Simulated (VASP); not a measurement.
# Be (P6_3/mmc) in VASP: further runs, part 2 of 2

VASP 6.6.1.

## (4) Single point, PBEsol

This run uses another cell than the first one, of 6.84 Å³/atom.

Input file INCAR:

```
ALGO = Normal ; EDIFF = 1E-6
ENCUT = 520 ; GGA = PS
ISIF = 2 ; ISMEAR = -1
LASPH = True ; LCHARG = False
LREAL = False ; LWAVE = False
NBANDS = 9 ; NELM = 60
PREC = Accurate ; SIGMA = 0.1
```

Input file KPOINTS:

```
k-points
0
Gamma
  24 24 12
```

Input file POSCAR:

```
Be
1.0
    2.1520676201      0.0000000000      0.0000000000
   -1.0760338101      1.8637452296      0.0000000000
    0.0000000000      0.0000000000      3.4091684359
Be
2
Direct
    0.3333333333      0.6666666667      0.2500000000
    0.6666666667      0.3333333333      0.7500000000
```

Potentials or basis: VASP PAW PBE potentials, release 64 (Be).

The run is started by

```console
$ cat potpaw_PBE.64/Be/POTCAR > POTCAR
$ mpirun -np 1 vasp_std > vasp.out
```

OUTCAR:

```text
EDIFF = 1E-6
   ENCUT = 520
   GGA = PS
   ISIF = 2
   ISMEAR = -1
   LASPH = True
   LREAL = False
   NELM = 60
   PREC = Accurate

 ion  position               nearest neighbor table
   1  0.333  0.667  0.250-   2 2.11   2 2.11   2 2.11   2 2.11   2 2.11   2 2.11
   2  0.667  0.333  0.750-   1 2.11   1 2.11   1 2.11   1 2.11   1 2.11   1 2.11

  LATTYP: Found a hexagonal cell.
 ALAT       =     2.1520676201
 C/A-ratio  =     1.5841362995

  Lattice vectors:

 A1 = (   2.1520676201,   0.0000000000,   0.0000000000)
 A2 = (  -1.0760338101,   1.8637452296,   0.0000000000)
 A3 = (   0.0000000000,   0.0000000000,   3.4091684359)

Analysis of symmetry for initial positions (statically):
=====================================================================
 Subroutine PRICEL returns:
 Original cell was already a primitive cell.

 Routine SETGRP: Setting up the symmetry group for a
 hexagonal supercell.

 Subroutine GETGRP returns: Found 24 space group operations
 (whereof 12 operations were pure point group operations)
 out of a pool of 24 trial point group operations.

[... 167 lines left out ...]
 fundamental gap:      0.0324433722
 Fermi energy:         8.2475226588

 k-point     1 :       0.0000    0.0000    0.0000
  band No.  band energies     occupation
      1      -3.8821      2.00000
      2       3.1900      2.00000
      3       9.8211      0.00000
      4      26.3065      0.00000
      5      26.3065      0.00000
      6      29.4200      0.00000
      7      29.4200      0.00000
      8      31.6260      0.00000
      9      37.9865      0.00000
[... 265 lines left out ...]
 k-point    24 :       0.4583    0.0417    0.0000
  band No.  band energies     occupation
      1       2.5975      2.00000
      2       5.2194      2.00000
      3      12.0800      0.00000
      4      15.5490      0.00000
      5      15.9123      0.00000
      6      17.6319      0.00000
      7      20.7769      0.00000
      8      27.1805      0.00000
      9      31.1166      0.00000

 [... further k-points ...]

------------------------ aborting loop because EDIFF is reached ----------------------------------------

  FORCE on cell =-STRESS in cart. coord.  units (eV):
  Direction    XX          YY          ZZ          XY          YZ          ZX
  --------------------------------------------------------------------------------------
  -------------------------------------------------------------------------------------
  Total        1.8530848      1.8530848      1.8595573     -0.0000000     -0.0000000      0.0000000
  in kB      217.1275593    217.1275593    217.8859504     -0.0000000     -0.0000000      0.0000000
  external PRESSURE =     217.3803563 kB  Pullay stress =       0.0000000 kB

 VOLUME and BASIS-vectors are now :
 -----------------------------------------------------------------------------
  energy-cutoff  :      520.00
  volume of cell :       13.67
      direct lattice vectors                 reciprocal lattice vectors
     2.152067620  0.000000000  0.000000000     0.464669414  0.268277011  0.000000000
    -1.076033810  1.863745230  0.000000000     0.000000000  0.536554023  0.000000000
     0.000000000  0.000000000  3.409168436     0.000000000  0.000000000  0.293326663

 POSITION                                       TOTAL-FORCE (eV/Angst)
 -----------------------------------------------------------------------------------
     -0.00000      1.24250      0.85229        -0.000000      0.000000      0.000000
      1.07603      0.62125      2.55688         0.000000      0.000000      0.000000
 -----------------------------------------------------------------------------------
    total drift:                                0.000000     -0.000000      0.000000

  FREE ENERGIE OF THE ION-ELECTRON SYSTEM (eV)
  ---------------------------------------------------
  free  energy   TOTEN  =        -7.8717291554 eV

  energy  without entropy=       -7.8663572318  energy(sigma->0) =       -7.86904319
```

OSZICAR:

```text
N       E                     dE             d eps       ncg     rms          rms(c)
DAV:   1    -0.263165084891E+01   -0.26317E+01   -0.18624E+03  7774   0.373E+02
DAV:   2    -0.785670640144E+01   -0.52251E+01   -0.50874E+01 11385   0.583E+01
DAV:   3    -0.791628914505E+01   -0.59583E-01   -0.58509E-01  8818   0.405E+00
DAV:   4    -0.791639195850E+01   -0.10281E-03   -0.10281E-03  9359   0.155E-01
DAV:   5    -0.791639200137E+01   -0.42870E-07   -0.43648E-07  8646   0.356E-03    0.144E+00
DAV:   6    -0.788413488539E+01    0.32257E-01   -0.47114E-03  8161   0.761E-01    0.879E-01
DAV:   7    -0.787173584405E+01    0.12399E-01   -0.55094E-03  7998   0.743E-01    0.227E-02
DAV:   8    -0.787172833162E+01    0.75124E-05   -0.16276E-05  8486   0.299E-02    0.103E-02
DAV:   9    -0.787172915543E+01   -0.82381E-06   -0.59864E-07  8288   0.468E-03
   1 F= -.78717292E+01 E0= -.78690432E+01  d E =-.537192E-02
```

stdout:

```text
POSCAR found type information on POSCAR Be
 POSCAR found :  1 types and       2 ions
 scaLAPACK will be used
 -----------------------------------------------------------------------------
|                                                                             |
|                                                                             |
|     You enforced a specific xc type in the INCAR file but a different       |
|     I HOPE YOU KNOW WHAT YOU ARE DOING!                                     |
|                                                                             |
 -----------------------------------------------------------------------------

 LDA part: xc-table for (Slater+PW92), standard interpolation
 POSCAR, INCAR and KPOINTS ok, starting setup
 FFT: planning ... GRIDC
 FFT: planning ... GRID_SOFT
 FFT: planning ... GRID
 WAVECAR not read
 entering main loop
```

It took 9.3 s on 1 thread of Intel Xeon 8481C, shared host; peak memory 0.16 GiB.

What came out:

```yaml
Free_energy: -7.8717 eV
Pressure: 21.7 GPa
Band_gap_on_the_k_mesh: zero (bands 2 and 3 overlap by 2.23 eV)
```

Stress tensor (GPa, compression positive):
```
21.71  0.00  0.00
 0.00 21.71  0.00
 0.00  0.00 21.79
```

Levels at points of the mesh, in eV from the Fermi level:
```csv
k point,band 1,band 2,band 3,band 4,band 5,band 6,band 7
"(0.00, 0.00, 0.00)",-12.13,-5.06,1.57,18.06,18.06,21.17,21.17
"(0.50, 0.00, 0.00)",-5.56,-3.23,3.99,7.01,7.73,10.59,11.35
"(0.00, 0.00, 0.50)",-9.88,-9.88,11.80,11.80,19.90,19.90,19.90
"(0.50, 0.00, 0.50)",-4.07,-4.07,2.11,2.11,13.47,13.47,17.16
```

Caveat: the cell stands under pressure; the PAW data sets were made with another functional, which shifts forces and pressure a little.

## (5) The runs side by side

```csv
task,cell,k mesh,cutoff (eV),gap on the mesh (eV),pressure (GPa)
single point,"a = 1.967, b = 1.967, c = 3.145 Å, angles 90.0, 90.0, 120.0°, 2 atoms",24 × 24 × 14,520,none,95.7
relaxation of cell and atoms,"relaxed to 21.2 GPa from a = 2.152, b = 2.152, c = 3.408 Å, angles 90.0, 90.0, 120.0°, 2 atoms",24 × 24 × 12,600,none,21.2
single point,"a = 2.152, b = 2.152, c = 3.409 Å, angles 90.0, 90.0, 120.0°, 2 atoms",24 × 24 × 12,520,none,21.7
```

Alike in all rows: level PBEsol; potentials or basis VASP PAW PBE potentials, release 64 (Be); no spin polarisation; smearing fermi-dirac 0.1 eV.

Caveats: the PAW data sets were made with another functional, which shifts forces and pressure a little; the cell stands under pressure (at least some runs); the cell is relaxed towards a set pressure, so the run minimises the enthalpy, not the energy (at least some runs).

Total energies depend on the potentials used, so only differences within one code and one set of settings carry meaning.

The gap in the log of VASP goes by the Fermi energy; the results here count the filled bands.